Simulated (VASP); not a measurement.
# Sn12HO23 (a cell with a defect) in VASP: electric field gradients with LDA

Aim: the electric field gradients of Sn12HO23 (a cell with a defect) with LDA.

Everything below comes from runs of VASP 6.6.1. Logs are shortened: lines on timing, memory, paths and dates and some standing lists are left out, and cuts for length are marked.

### 1 The cell of the first run

The cell holds a defect, 36 atoms: a = 6.701 Å, b = 6.701 Å, c = 9.559 Å, α = 90.00°, β = 90.00°, γ = 90.00°.

### 2 Electric field gradients, LDA

Contents of INCAR:

```
SYSTEM = Sn12HO23
PREC = Accurate ; ENCUT = 520
EDIFF = 1E-8 ; ISMEAR = -1
SIGMA = 0.01 ; LREAL = Auto
LASPH = .TRUE. ; NELM = 60
ALGO = Normal ; ISIF = 2
LWAVE = .FALSE. ; LCHARG = .FALSE.
LEFG = .TRUE. ; NELECT = 306.0
NBANDS = 178 ; KPAR = 4
```

Contents of KPOINTS:

```
Automatic mesh
0
G
  3 3 2
  0 0 0
```

Contents of POSCAR:

```
Sn12HO23
1.0
    4.7380000000      4.7380000000      0.0000000000
   -4.7380000000      4.7380000000      0.0000000000
    0.0000000000      0.0000000000      9.5595000000
Sn H O
12 1 23
Direct
    0.0000000000      0.0000000000      0.0000000000
    0.0000000000      0.0000000000      0.3333333333
    0.0000000000      0.0000000000      0.6666666667
    0.5000000000      0.5000000000      0.0000000000
    0.5000000000      0.5000000000      0.3333333333
    0.5000000000      0.5000000000      0.6666666667
    0.5000000000      0.0000000000      0.1666666667
    0.5000000000      0.0000000000      0.5000000000
    0.5000000000      0.0000000000      0.8333333333
    0.0000000000      0.5000000000      0.1666666667
    0.0000000000      0.5000000000      0.5000000000
    0.0000000000      0.5000000000      0.8333333333
    0.3071000000      0.0000000000      0.0000000000
    0.3071000000      0.0000000000      0.3333333333
    0.3071000000      0.0000000000      0.6666666667
    0.8071000000      0.5000000000      0.0000000000
    0.8071000000      0.5000000000      0.3333333333
    0.8071000000      0.5000000000      0.6666666667
    0.5000000000      0.3071000000      0.1666666667
    0.5000000000      0.3071000000      0.5000000000
    0.5000000000      0.3071000000      0.8333333333
    0.0000000000      0.8071000000      0.1666666667
    0.0000000000      0.8071000000      0.5000000000
    0.0000000000      0.8071000000      0.8333333333
    0.6929000000      0.0000000000      0.0000000000
    0.6929000000      0.0000000000      0.3333333333
    0.6929000000      0.0000000000      0.6666666667
    0.1929000000      0.5000000000      0.0000000000
    0.1929000000      0.5000000000      0.3333333333
    0.1929000000      0.5000000000      0.6666666667
    0.5000000000      0.6929000000      0.1666666667
    0.5000000000      0.6929000000      0.5000000000
    0.5000000000      0.6929000000      0.8333333333
    0.0000000000      0.1929000000      0.1666666667
    0.0000000000      0.1929000000      0.5000000000
    0.0000000000      0.1929000000      0.8333333333
```

Potentials or basis: VASP PAW LDA potentials, release 64 (Sn_d, H, O).

Launch:

```console
> cat potpaw_LDA.64/Sn_d/POTCAR potpaw_LDA.64/H/POTCAR potpaw_LDA.64/O/POTCAR > POTCAR
> mpirun -np 4 vasp_std > vasp.out
```

OUTCAR:

```text
SYSTEM = Sn12HO23
   PREC = Accurate
   ENCUT = 520
   EDIFF = 1E-8
   ISMEAR = -1
   LREAL = Auto
   LASPH = .TRUE.
   NELM = 60
   ISIF = 2
   NELECT = 306.0

 ion  position               nearest neighbor table
   1  0.000  0.000  0.000-  22 2.05  24 2.05  34 2.05  36 2.05  13 2.06  25 2.06   2 3.19   3 3.19
                            10 3.71  12 3.71   7 3.71   9 3.71  10 3.71  12 3.71   7 3.71   9 3.71
   2  0.000  0.000  0.333-  22 2.05  34 2.05  23 2.05  35 2.05  14 2.06  26 2.06   1 3.19   3 3.19
                             7 3.71  10 3.71  10 3.71   7 3.71   8 3.71  11 3.71  11 3.71   8 3.71
   3  0.000  0.000  0.667-  24 2.05  36 2.05  35 2.05  23 2.05  15 2.06  27 2.06   1 3.19   2 3.19
                             9 3.71  12 3.71  12 3.71   9 3.71  11 3.71  11 3.71   8 3.71   8 3.71
   4  0.500  0.500  0.000-  19 2.05  21 2.05  31 2.05  33 2.05  16 2.06  28 2.06   5 3.19   6 3.19
                            10 3.71  12 3.71   7 3.71   9 3.71   7 3.71   9 3.71  10 3.71  12 3.71
   5  0.500  0.500  0.333-  19 2.05  31 2.05  20 2.05  32 2.05  17 2.06  29 2.06   4 3.19   6 3.19
                             7 3.71  10 3.71   7 3.71  10 3.71   8 3.71   8 3.71  11 3.71  11 3.71
   6  0.500  0.500  0.667-  21 2.05  33 2.05  32 2.05  20 2.05  18 2.06  30 2.06   4 3.19   5 3.19
                             9 3.71  12 3.71   9 3.71  12 3.71   8 3.71  11 3.71  11 3.71   8 3.71
   7  0.500  0.000  0.167-  14 2.05  26 2.05  25 2.05  13 2.05  19 2.06  31 2.06   8 3.19   9 3.19
                             2 3.71   5 3.71   5 3.71   2 3.71   4 3.71   4 3.71   1 3.71   1 3.71
   8  0.500  0.000  0.500-  14 2.05  15 2.05  26 2.05  27 2.05  20 2.06  32 2.06   7 3.19   9 3.19
                             2 3.71   3 3.71   5 3.71   6 3.71   5 3.71   6 3.71   2 3.71   3 3.71
   9  0.500  0.000  0.833-  15 2.05  27 2.05  25 2.05  13 2.05  21 2.06  33 2.06   8 3.19   7 3.19
[... 29 lines left out ...]
  35  0.000  0.193  0.500-   2 2.05   3 2.05  11 2.06
  36  0.000  0.193  0.833-   3 2.05   1 2.05  12 2.06

  LATTYP: Found a simple tetragonal cell.
 ALAT       =     6.7005438585
 C/A-ratio  =     1.4266752374

  Lattice vectors:

 A1 = (   4.7380000000,   4.7380000000,   0.0000000000)
 A2 = (  -4.7380000000,   4.7380000000,   0.0000000000)
 A3 = (   0.0000000000,   0.0000000000,   9.5595000000)

Analysis of symmetry for initial positions (statically):
=====================================================================
 Subroutine PRICEL returns:
 Original cell was already a primitive cell.

 Routine SETGRP: Setting up the symmetry group for a
 simple tetragonal supercell.

 Subroutine GETGRP returns: Found  4 space group operations
 (whereof  4 operations were pure point group operations)
 out of a pool of 16 trial point group operations.

The static configuration has the point symmetry C_2v.

Analysis of symmetry for dynamics (positions and initial velocities):
=====================================================================
 Subroutine PRICEL returns:
 Original cell was already a primitive cell.

 Routine SETGRP: Setting up the symmetry group for a
 simple tetragonal supercell.

 Subroutine GETGRP returns: Found  4 space group operations
 (whereof  4 operations were pure point group operations)
 out of a pool of 16 trial point group operations.

The dynamic configuration has the point symmetry C_2v.

 Subroutine INISYM returns: Found  4 space group operations
 (whereof  4 operations are pure point group operations),
 and found     1 'primitive' translations

----------------------------------------------------------------------------------------

                                     Primitive cell

  volume of cell :     429.1956

  direct lattice vectors                    reciprocal lattice vectors
     4.738000000  4.738000000  0.000000000     0.105529759  0.105529759  0.000000000
    -4.738000000  4.738000000  0.000000000    -0.105529759  0.105529759  0.000000000
     0.000000000  0.000000000  9.559500000     0.000000000  0.000000000  0.104607982

  length of vectors
     6.700543859  6.700543859  9.559500000     0.149241617  0.149241617  0.104607982

  position of ions in fractional coordinates (direct lattice)
     0.000000000  0.000000000  0.000000000
     0.000000000  0.000000000  0.333333333
     0.000000000  0.000000000  0.666666667
     0.500000000  0.500000000  0.000000000
[... 139 lines left out ...]
   EMIN   =  10.00;   EMAX   =-10.00  energy-range for DOS
   EFERMI =   0.00;   METHOD = LEGACY
   ISMEAR =    -1;   SIGMA  =   0.01  broadening in eV -4-tet -1-fermi 0-gaus
   EFERMI_NEDOS =   21; number of points for ismear=-14 and -15
   IALGO  =     38    algorithm
   IMIX   =      4    mixing-type and parameters
     AMIX     =   0.40;   BMIX     =  1.00
     AMIX_MAG =   1.60;   BMIX_MAG =  1.00
  volume/ion in A,a.u.               =      11.92        80.45
  Fermi-wavevector in a.u.,A,eV,Ry     =   1.462503  2.763731 29.101721  2.138916
  Thomas-Fermi vector in A             =   2.578709
   LORBIT       =      0    0 simple, 1 ext, 2 COOP (PROOUT), +10 PAW based schemes
   GGA     = CA    functional components
   LHFCALC =     F    Hartree Fock is set to
   AEXX    =    0.0000 exact exchange contribution
   IVDW    =     0    specifies the selected vdW correction
   LEPSILON=     F    determine dielectric tensor
   LRPA    =     F    only Hartree local field effects (RPA)
 non-spin polarized calculation
  energy-cutoff  :      520.00
  volume of cell :      429.20
 maximum number of plane-waves:     11628
 NGX is ok and might be reduce to    50

 number of electron     306.0000083 magnetization

 Free energy of the ion-electron system (eV)
  ---------------------------------------------------
  ext. energy  EPLUGINS =         0.00000000
  ---------------------------------------------------
  free energy    TOTEN  =      -254.91775739 eV

  energy without entropy =     -254.91775739  energy(sigma->0) =     -254.91775739

 E-fermi :   6.0867     XC(G=0): -11.7004

 val. band max:        5.7948113889   @ k =   0.0000   0.0000   0.0000
 cond. band min:       7.4590213146   @ k =   0.0000   0.0000   0.0000
 fundamental gap:      1.6642099257
 Fermi energy:         6.0866883405

 k-point     1 :       0.0000    0.0000    0.0000
  band No.  band energies     occupation
      1     -15.3729      2.00000
      2     -15.1463      2.00000
      3     -15.1397      2.00000
      4     -15.0822      2.00000
      5     -14.9974      2.00000
      6     -14.9502      2.00000
[... 1333 lines left out ...]
    164      11.9198      0.00000
    165      11.9523      0.00000
 [bands above 165 left out]

------------------------ aborting loop because EDIFF is reached ----------------------------------------

  FORCE on cell =-STRESS in cart. coord.  units (eV):
  Direction    XX          YY          ZZ          XY          YZ          ZX
  --------------------------------------------------------------------------------------
  -------------------------------------------------------------------------------------
  Total      -14.9678449    -14.9678449    -10.0580138      0.1138202      0.0000000      0.0000000
  in kB      -55.8746185    -55.8746185    -37.5463325      0.4248882      0.0000000      0.0000000
  external PRESSURE =     -49.7651898 kB  Pullay stress =       0.0000000 kB

 VOLUME and BASIS-vectors are now :
 -----------------------------------------------------------------------------
  energy-cutoff  :      520.00
  volume of cell :      429.20
      direct lattice vectors                 reciprocal lattice vectors
     4.738000000  4.738000000  0.000000000     0.105529759  0.105529759  0.000000000
    -4.738000000  4.738000000  0.000000000    -0.105529759  0.105529759  0.000000000
     0.000000000  0.000000000  9.559500000     0.000000000  0.000000000  0.104607982

 POSITION                                       TOTAL-FORCE (eV/Angst)
 -----------------------------------------------------------------------------------
      0.00000      0.00000      0.00000        -0.775316     -0.775316      0.000000
      0.00000      0.00000      3.18650        -0.122756     -0.122756      0.635125
      0.00000      0.00000      6.37300        -0.122756     -0.122756     -0.635125
      0.00000      4.73800      0.00000         0.159804      0.159804      0.000000
      0.00000      4.73800      3.18650        -0.032295     -0.032295      0.677162
      0.00000      4.73800      6.37300        -0.032295     -0.032295     -0.677162
[... 28 lines left out ...]
     -0.91396      0.91396      4.77975        -0.076011      0.123042      0.000000
     -0.91396      0.91396      7.96625         0.305358      0.074494      0.518860
 -----------------------------------------------------------------------------------
    total drift:                                0.000985      0.000985     -0.000000

  FREE ENERGIE OF THE ION-ELECTRON SYSTEM (eV)
  ---------------------------------------------------
  free  energy   TOTEN  =      -254.9177573883 eV

  energy  without entropy=     -254.9177573883  energy(sigma->0) =     -254.91775739

 Electric field gradients (V/A^2)
---------------------------------------------------------------------
 ion       V_xx      V_yy      V_zz      V_xy      V_xz      V_yz
---------------------------------------------------------------------
   1      54.736    54.736  -109.472    49.613     0.000    -0.000
   2      30.974    30.974   -61.948   -24.813     0.465     0.465
   3      30.974    30.974   -61.948   -24.813    -0.465    -0.465
   4      26.753    26.753   -53.506   -25.152     0.000    -0.000
   5      27.282    27.282   -54.564   -30.471    -1.124    -1.124
   6      27.282    27.282   -54.564   -30.471     1.124     1.124
[... 28 lines left out ...]
  35     -24.297   -25.884    50.181   -80.837     0.000    -0.000
  36     -19.486   -33.645    53.131   -76.111    16.314    -0.652
---------------------------------------------------------------------

 Electric field gradients after diagonalization (V/A^2)
 (convention: |V_zz| > |V_xx| > |V_yy|)
----------------------------------------------------------------------
 ion       V_xx      V_yy      V_zz     asymmetry (V_yy - V_xx)/ V_zz
----------------------------------------------------------------------
   1     104.349     5.123  -109.472       0.906
   2      55.787     6.167   -61.955       0.801
   3      55.787     6.167   -61.955       0.801
   4      51.906     1.601   -53.506       0.940
   5     -54.613    -3.140    57.753       0.891
   6     -54.613    -3.140    57.753       0.891
[... 28 lines left out ...]
  35      55.750    50.181  -105.931       0.053
  36      64.482    39.232  -103.714       0.243
----------------------------------------------------------------------

           NMR quadrupolar parameters

 Cq : quadrupolar parameter    Cq=e*Q*V_zz/h
 eta: asymmetry parameters     (V_yy - V_xx)/ V_zz
 Q  : nuclear electric quadrupole moment in mb (millibarn)
----------------------------------------------------------------------
 ion       Cq(MHz)       eta       Q (mb)
----------------------------------------------------------------------
   1      -0.265       0.906       1.000
   2      -0.150       0.801       1.000
   3      -0.150       0.801       1.000
   4      -0.129       0.940       1.000
   5       0.140       0.891       1.000
   6       0.140       0.891       1.000
[... 28 lines left out ...]
  35      -0.256       0.053       1.000
  36      -0.251       0.243       1.000
----------------------------------------------------------------------
```

It took 9.2 min on 4 MPI ranks of Intel Xeon Platinum 8488C (Sapphire Rapids), shared host; peak memory 0.57 GiB.

Results:

```
Free energy                             : -254.9178 eV
Largest force                           : 1.749 eV/Å
Largest electric field gradient by atom : Sn -109.5, -62.0, -53.5, +57.8, +97.8, +64.0, -67.1, -59.3 (each value once); H -5.4; O -113.5, -105.2, -105.8, -108.4, -106.9, -103.7, -105.9, -116.7, -106.6, -98.3, -106.3 (each value once) V/Å²
```

Forces in eV/Å, atoms in the order of the input:
```
Sn  -0.775 -0.775  0.000
Sn  -0.123 -0.123  0.635
Sn  -0.123 -0.123 -0.635
Sn   0.160  0.160  0.000
Sn  -0.032 -0.032  0.677
Sn  -0.032 -0.032 -0.677
Sn   0.645  0.645  1.492
Sn   0.198  0.198  0.000
Sn   0.645  0.645 -1.492
Sn  -0.039 -0.039  0.257
Sn   0.023  0.023  0.000
Sn  -0.039 -0.039 -0.257
H    0.002  0.002  0.000
O   -0.156 -0.156 -0.519
O   -0.156 -0.156  0.519
O   -0.149 -0.149  0.000
O   -0.172 -0.172 -0.252
O   -0.172 -0.172  0.252
O    0.310 -0.566 -0.467
O    0.170 -0.193  0.000
O    0.310 -0.566  0.467
O    0.074  0.305 -0.519
O    0.123 -0.076  0.000
O    0.074  0.305  0.519
O   -0.577 -0.577  0.000
O    0.056  0.056 -0.362
O    0.056  0.056  0.362
O    0.203  0.203  0.000
O    0.143  0.143 -0.216
O    0.143  0.143  0.216
O   -0.566  0.310 -0.467
O   -0.193  0.170  0.000
O   -0.566  0.310  0.467
O    0.305  0.074 -0.519
O   -0.076  0.123  0.000
O    0.305  0.074  0.519
```

Electric field gradients, principal values (V/Å²):
| atom | least | middle | greatest (by size) |
| --- | --- | --- | --- |
| 1 Sn | 5.123 | 104.349 | -109.472 |
| 2 Sn | 6.167 | 55.787 | -61.955 |
| 3 Sn | 6.167 | 55.787 | -61.955 |
| 4 Sn | 1.601 | 51.906 | -53.506 |
| 5 Sn | -3.140 | -54.613 | 57.753 |
| 6 Sn | -3.140 | -54.613 | 57.753 |
| 7 Sn | -33.130 | -64.719 | 97.850 |
| 8 Sn | -5.319 | -58.710 | 64.030 |
| 9 Sn | -33.130 | -64.719 | 97.850 |
| 10 Sn | 20.400 | 46.711 | -67.111 |
| 11 Sn | 3.006 | 56.323 | -59.328 |
| 12 Sn | 20.400 | 46.711 | -67.111 |
| 13 H | 1.151 | 4.265 | -5.416 |
| 14 O | 46.712 | 66.801 | -113.513 |
| 15 O | 46.712 | 66.801 | -113.513 |
| 16 O | 47.648 | 57.596 | -105.244 |
| 17 O | 47.527 | 58.227 | -105.754 |
| 18 O | 47.527 | 58.227 | -105.754 |
| 19 O | 37.740 | 70.706 | -108.446 |
| 20 O | 49.257 | 57.678 | -106.934 |
| 21 O | 37.740 | 70.706 | -108.446 |
| 22 O | 39.232 | 64.482 | -103.714 |
| 23 O | 50.181 | 55.750 | -105.931 |
| 24 O | 39.232 | 64.482 | -103.714 |
| 25 O | 52.308 | 64.441 | -116.749 |
| 26 O | 49.599 | 57.016 | -106.615 |
| 27 O | 49.599 | 57.016 | -106.615 |
| 28 O | 43.187 | 55.079 | -98.265 |
| 29 O | 47.320 | 58.947 | -106.267 |
| 30 O | 47.320 | 58.947 | -106.267 |
| 31 O | 37.740 | 70.706 | -108.446 |
| 32 O | 49.257 | 57.678 | -106.934 |
| 33 O | 37.740 | 70.706 | -108.446 |
| 34 O | 39.232 | 64.482 | -103.714 |
| 35 O | 50.181 | 55.750 | -105.931 |
| 36 O | 39.232 | 64.482 | -103.714 |

Caveat: the cell carries a net charge on a neutralising background, which shifts energy and pressure; the cell is charged against a uniform background, so pressure and absolute levels hang on convention; without QUAD_EFG the Cq values of the log hold for a quadrupole moment of 1 mb, not for the nuclei; spin-orbit coupling is left out, which moves the levels of the heavy elements.
